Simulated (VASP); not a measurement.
# Mg15HO16 (a cell with a defect) in VASP: notebook, part 4 of 4

VASP 6.6.1. Earlier steps stand in the parts before.

### Step 6. Single point, PBE

INCAR

```
PREC = Accurate
ENCUT = 520
EDIFF = 1E-6
ISMEAR = -1
SIGMA = 0.01
LREAL = Auto
LASPH = True
NELM = 120
ALGO = Normal
ISIF = 2
LWAVE = False
LCHARG = False
GGA = PE
NBANDS = 86
NELECT = 128.0
GGA_COMPAT = False
```

KPOINTS

```
Automatic mesh
0
Gamma
  1 1 1
  0.25 0.25 0.25
```

POSCAR

```
Mg15HO16
1.0
   -4.2543812303      4.2543812303      4.2543812303
    4.2543812303     -4.2543812303      4.2543812303
    4.2543812303      4.2543812303     -4.2543812303
Mg O H
15 16 1
Direct
    0.0015847670     -0.0058059129     -0.0089109366
    0.0021763257      0.2532769506      0.7579142635
    0.0015893658      0.5111681437      0.5080583796
    0.0021782009      0.7449359860      0.2495757859
    0.2483437389     -0.0005491344      0.7495734039
    0.2600646177      0.2526862356      0.5080535316
    0.2492260866      0.7426350872      0.0072653792
    0.4915364378     -0.0150531791      0.4918855032
    0.4938418152      0.2532802855      0.2495758872
    0.4915344944      0.5003242146      0.0072601483
    0.4938361773      0.7449383298      0.7412312934
    0.7447335296     -0.0041704766      0.2495697857
    0.7430920503      0.2526804777     -0.0089105856
    0.7483480952      0.4994481387      0.7495725669
    0.7338448410      0.7426356843      0.4918852807
   -0.0002795592      0.0045294628      0.4958659298
    0.0116694491      0.2627724496      0.2495727694
   -0.0169526397      0.4971085460     -0.0133883243
   -0.0016152364      0.7494814766      0.7495761989
    0.2488955198     -0.0008658042      0.2495779124
    0.2460069546      0.2341494792     -0.0133871544
    0.2488961059      0.4999945428      0.7504369501
    0.2460131978      0.7600813419      0.5125406404
    0.5071382077      0.0045317440      0.0032828919
    0.4983791861      0.2494847254      0.7495785583
    0.5089786550      0.4971127455      0.5125411416
    0.5106841257      0.7617832262      0.2495739353
    0.7480295985     -0.0008706757      0.7487115412
    0.7534336772      0.2508244765      0.4958658448
    0.7480311363      0.4999946487      0.2495771103
    0.7534306184      0.7582382558      0.0032820980
    0.1277467725      0.3788543689      0.2495303116
```

Potentials or basis: VASP PAW PBE potentials, release 64 (Mg, O, H).

Run with:

```bash
$ cat potpaw_PBE.64/Mg/POTCAR potpaw_PBE.64/O/POTCAR potpaw_PBE.64/H/POTCAR > POTCAR
$ mpirun -np 1 vasp_std > vasp.out
```

OUTCAR:

```text
PREC = Accurate
   ENCUT = 520
   EDIFF = 1E-6
   ISMEAR = -1
   LREAL = Auto
   LASPH = True
   NELM = 120
   ISIF = 2
   GGA = PE
   NELECT = 128.0

 ion  position               nearest neighbor table
   1  0.002  0.994  0.991-  19 2.06  21 2.08  31 2.11  20 2.13  28 2.13  17 2.20   5 2.94   9 2.96
                             2 2.96  14 2.98   7 3.01  15 3.01   4 3.06  11 3.06  12 3.10   6 3.11
   2  0.002  0.253  0.758-  21 2.10  18 2.10  28 2.12  22 2.13  29 2.16  16 2.16  10 2.94   7 2.94
                             1 2.96  13 2.96   5 3.01  14 3.01   3 3.06   6 3.06  12 3.06   8 3.07
   3  0.002  0.511  0.508-  19 2.06  23 2.08  29 2.11  22 2.13  30 2.13  17 2.20   5 2.94  11 2.96
                             4 2.96  14 2.98   7 3.01  15 3.01   2 3.06   9 3.06  12 3.10   6 3.11
   4  0.002  0.745  0.250-  23 2.10  18 2.10  30 2.12  20 2.13  16 2.16  31 2.16   8 2.94   7 2.94
                             3 2.96  13 2.96   5 3.01  14 3.01   1 3.06   6 3.06  12 3.06  15 3.07
   5  0.248  0.999  0.750-  23 2.02  21 2.02  19 2.13  25 2.13  16 2.16  24 2.16   1 2.94   3 2.94
                            13 2.98   6 2.98   2 3.01   4 3.01   9 3.01  11 3.01  10 3.01   8 3.01
   6  0.260  0.253  0.508-  25 2.06  26 2.08  16 2.11  20 2.13  22 2.13  17 2.20  14 2.94  11 2.96
                             9 2.96   5 2.98  10 3.01   8 3.01   2 3.06   4 3.06  12 3.10   3 3.11
   7  0.249  0.743  0.007-  27 2.07  18 2.10  22 2.13  20 2.13  19 2.19  24 2.23  10 2.92   8 2.92
                             2 2.94   4 2.94  12 2.98   1 3.01   3 3.01  14 3.01  11 3.07   9 3.07
   8  0.492  0.985  0.492-  27 2.07  23 2.10  20 2.13  28 2.13  25 2.19  29 2.23  15 2.92   7 2.92
                            11 2.94   4 2.94  12 2.98  13 3.01   6 3.01   5 3.01   2 3.07   9 3.07
   9  0.494  0.253  0.250-  26 2.10  21 2.10  20 2.12  30 2.13  29 2.16  24 2.16  15 2.94  10 2.94
[... 14 lines left out ...]
  17  0.012  0.263  0.250-  32 0.99   3 2.20   6 2.20  13 2.20   1 2.20  12 2.27
  18  0.983  0.497  0.987-  14 2.02  13 2.08   7 2.10   2 2.10   4 2.10
  19  0.998  0.749  0.750-   1 2.06   3 2.06   5 2.13  14 2.13   7 2.19  15 2.19
  20  0.249  0.999  0.250-   9 2.12   8 2.13   7 2.13   4 2.13   6 2.13   1 2.13
  21  0.246  0.234  0.987-   5 2.02   1 2.08  10 2.10   2 2.10   9 2.10
  22  0.249  0.500  0.750-  11 2.12  10 2.13   7 2.13   2 2.13   3 2.13   6 2.13
  23  0.246  0.760  0.513-   5 2.02   3 2.08   8 2.10   4 2.10  11 2.10
  24  0.507  0.005  0.003-  12 2.10  13 2.11   5 2.16   9 2.16  11 2.16   7 2.23
  25  0.498  0.249  0.750-  13 2.06   6 2.06  14 2.13   5 2.13  10 2.19   8 2.19
  26  0.509  0.497  0.513-  14 2.02   6 2.08  15 2.10  11 2.10   9 2.10
  27  0.511  0.762  0.250-  12 1.99   7 2.07  15 2.07   8 2.07  10 2.07
  28  0.748  0.999  0.749-   2 2.12  15 2.13   8 2.13  11 2.13  13 2.13   1 2.13
  29  0.753  0.251  0.496-  12 2.10   3 2.11  14 2.16   9 2.16   2 2.16   8 2.23
  30  0.748  0.500  0.250-   4 2.12  15 2.13  10 2.13   9 2.13  13 2.13   3 2.13
  31  0.753  0.758  0.003-  12 2.10   1 2.11  14 2.16   4 2.16  11 2.16  10 2.23
  32  0.128  0.379  0.250-  17 0.99

  LATTYP: Found a body centered cubic cell.
 ALAT       =     8.5087624606

  Lattice vectors:

 A1 = (  -4.2543812303,   4.2543812303,   4.2543812303)
 A2 = (   4.2543812303,  -4.2543812303,   4.2543812303)
 A3 = (   4.2543812303,   4.2543812303,  -4.2543812303)

Analysis of symmetry for initial positions (statically):
=====================================================================
 Subroutine PRICEL returns:
 Original cell was already a primitive cell.

 Routine SETGRP: Setting up the symmetry group for a
 body centered cubic supercell.

 Subroutine GETGRP returns: Found  1 space group operations
 (whereof  1 operations were pure point group operations)
 out of a pool of 48 trial point group operations.

[... 135 lines left out ...]
   dimension x,y,z NGX =    56 NGY =   56 NGZ =   56
   dimension x,y,z NGXF=   112 NGYF=  112 NGZF=  112
   ions per type =              15  16   1
   NGX,Y,Z   is equivalent  to a cutoff of  12.63, 12.63, 12.63 a.u.
   NGXF,Y,Z  is equivalent  to a cutoff of  25.27, 25.27, 25.27 a.u.
 SYSTEM =  unknown system
   PREC   = accura    normal or accurate (medium, high low for compatibility)
   ISTART =      0    job   : 0-new  1-cont  2-samecut
   ICHARG =      2    charge: 1-file 2-atom 10-const
   ISPIN  =      1    spin polarized calculation?
   LNONCOLLINEAR =      F non collinear calculations
   LSORBIT =      F    spin-orbit coupling
   LASPH  =      T    aspherical Exc in radial PAW
   ENCUT  =  520.0 eV  38.22 Ry    6.18 a.u.  13.70 13.70 13.70*2*pi/ulx,y,z
   NELM   =    120;   NELMIN=  2; NELMDL= -5     # of ELM steps
   EDIFF  = 0.1E-05   stopping-criterion for ELM
   LREAL  =      T    real-space projection
   EDIFFG = 0.1E-04   stopping-criterion for IOM
   NSW    =      0    number of steps for IOM
   IBRION =     -1    ionic relax: 0-MD 1-quasi-New 2-CG
   NFREE  =      0    steps in history (QN), initial steepest desc. (CG)
   ISIF   =      2    stress and relaxation
   ISYM   =      2    0-nonsym 1-usesym 2-fastsym
   POTIM  = 0.5000    time-step for ionic-motion
   TEBEG  =    0.0;   TEEND  =   0.0 temperature during run
   PSTRESS=    0.0 pullay stress
   NELECT =     128.0000    total number of electrons
   NUPDOWN=      -1.0000    fix difference up-down
   EMIN   =  10.00;   EMAX   =-10.00  energy-range for DOS
   EFERMI =   0.00;   METHOD = LEGACY
   ISMEAR =    -1;   SIGMA  =   0.01  broadening in eV -4-tet -1-fermi 0-gaus
   EFERMI_NEDOS =   21; number of points for ismear=-14 and -15
   IALGO  =     38    algorithm
   IMIX   =      4    mixing-type and parameters
     AMIX     =   0.40;   BMIX     =  1.00
     AMIX_MAG =   1.60;   BMIX_MAG =  1.00
  volume/ion in A,a.u.               =       9.63        64.96
  Fermi-wavevector in a.u.,A,eV,Ry     =   1.221673  2.308628 20.306500  1.492486
  Thomas-Fermi vector in A             =   2.356847
   LORBIT       =      0    0 simple, 1 ext, 2 COOP (PROOUT), +10 PAW based schemes
   GGA     = PE    functional components
   LHFCALC =     F    Hartree Fock is set to
   AEXX    =    0.0000 exact exchange contribution
   IVDW    =     0    specifies the selected vdW correction
   LEPSILON=     F    determine dielectric tensor
   LRPA    =     F    only Hartree local field effects (RPA)
 non-spin polarized calculation
  energy-cutoff  :      520.00
  volume of cell :      308.01
 maximum number of plane-waves:      8280
 NGX is ok and might be reduce to    54

 number of electron     128.0000008 magnetization

 Free energy of the ion-electron system (eV)
  ---------------------------------------------------
  ext. energy  EPLUGINS =         0.00000000
  ---------------------------------------------------
  free energy    TOTEN  =      -183.85303829 eV

  energy without entropy =     -183.85303829  energy(sigma->0) =     -183.85303829

 E-fermi :   3.0742     XC(G=0): -10.8155

 val. band max:        2.7518104334   @ k =   0.2500   0.2500   0.2500
 cond. band min:       9.1743330325   @ k =   0.2500   0.2500   0.2500
 fundamental gap:      6.4225225992
 Fermi energy:         3.0742410173

 k-point     1 :       0.2500    0.2500    0.2500
  band No.  band energies     occupation
      1     -16.3170      2.00000
      2     -13.8864      2.00000
      3     -13.8864      2.00000
      4     -13.7979      2.00000
      5     -13.6220      2.00000
      6     -13.2474      2.00000
[... 68 lines left out ...]
     75      12.3237      0.00000
     76      12.3237      0.00000
 [bands above 76 left out]

------------------------ aborting loop because EDIFF is reached ----------------------------------------

  FORCE on cell =-STRESS in cart. coord.  units (eV):
  Direction    XX          YY          ZZ          XY          YZ          ZX
  --------------------------------------------------------------------------------------
  -------------------------------------------------------------------------------------
  Total        8.1377870      8.1430146      4.9288662     -0.0011501      0.0079301     -0.0019686
  in kB       42.3299443     42.3571365     25.6382518     -0.0059824      0.0412496     -0.0102398
  external PRESSURE =      36.7751109 kB  Pullay stress =       0.0000000 kB

 VOLUME and BASIS-vectors are now :
 -----------------------------------------------------------------------------
  energy-cutoff  :      520.00
  volume of cell :      308.01
      direct lattice vectors                 reciprocal lattice vectors
    -4.254381230  4.254381230  4.254381230     0.000000000  0.117525904  0.117525904
     4.254381230 -4.254381230  4.254381230     0.117525904  0.000000000  0.117525904
     4.254381230  4.254381230 -4.254381230     0.117525904  0.117525904  0.000000000

 POSITION                                       TOTAL-FORCE (eV/Angst)
 -----------------------------------------------------------------------------------
      8.43941     -0.00647      0.01995        -0.002327     -0.000740     -0.001677
      4.29273      2.15618     -2.13766        -0.000352     -0.000391      0.000447
      4.32942     -0.00647      0.01999         0.003050     -0.000607     -0.002065
      4.22177     -2.09818      2.11672         0.000779     -0.001009      0.001134
      6.38447     -0.00653      2.11962        -0.000832      0.001069      0.002695
      2.13006      2.19284      0.01998         0.000203      0.002629     -0.001414
[... 24 lines left out ...]
      0.03442     -0.00649      6.41725        -0.000470      0.000092      0.001338
      2.12990     -0.00671      1.09368         0.000362     -0.000587      0.098739
 -----------------------------------------------------------------------------------
    total drift:                               -0.006851      0.026024      0.017588

  FREE ENERGIE OF THE ION-ELECTRON SYSTEM (eV)
  ---------------------------------------------------
  free  energy   TOTEN  =      -183.8530382944 eV

  energy  without entropy=     -183.8530382944  energy(sigma->0) =     -183.85303829
```

Run time: 2.8 min. Hardware: 1 thread of AMD EPYC (Zen 3), shared host; peak memory 0.38 GiB.

What came out:

```yaml
Free_energy: -183.8530 eV
Largest_force: 0.113 eV/Å
```

Forces in eV/Å, atoms in the order of the input:
```
Mg  -0.002 -0.001 -0.002
Mg   0.000  0.000  0.000
Mg   0.003 -0.001 -0.002
Mg   0.001 -0.001  0.001
Mg  -0.001  0.001  0.003
Mg   0.000  0.003 -0.001
Mg   0.001  0.005 -0.001
Mg  -0.005  0.000 -0.001
Mg   0.001 -0.001  0.000
Mg   0.005  0.000 -0.001
Mg   0.000 -0.001  0.000
Mg   0.000 -0.001  0.008
Mg   0.000 -0.004 -0.002
Mg   0.000  0.002  0.003
Mg   0.000 -0.005 -0.001
O    0.000  0.000  0.000
O    0.000 -0.001 -0.113
O    0.000 -0.010 -0.002
O    0.000  0.001  0.001
O    0.005 -0.003  0.004
O   -0.008  0.000 -0.002
O   -0.006 -0.005  0.001
O    0.010  0.000 -0.003
O    0.000 -0.001  0.001
O   -0.001  0.001  0.002
O    0.000  0.009 -0.001
O    0.000  0.000  0.004
O    0.005  0.007  0.001
O    0.001  0.000  0.001
O   -0.007  0.007  0.002
O    0.000  0.000  0.001
H    0.000 -0.001  0.099
```

Levels at points of the mesh, in eV from the Fermi level:
```
           k point  band 60  band 61  band 62  band 63  band 64  band 65  band 66  band 67  band 68  band 69
(0.25, 0.25, 0.25)    -0.64    -0.49    -0.49    -0.41    -0.32     6.10     6.50     6.50     6.56     8.31
```

Caveat: the k points lie up to 1.04 Å⁻¹ apart, too coarse for converged energies, forces and pressures; the cell carries a net charge on a neutralising background, which shifts energy and pressure; the cell is charged against a uniform background, so pressure and absolute levels hang on convention.
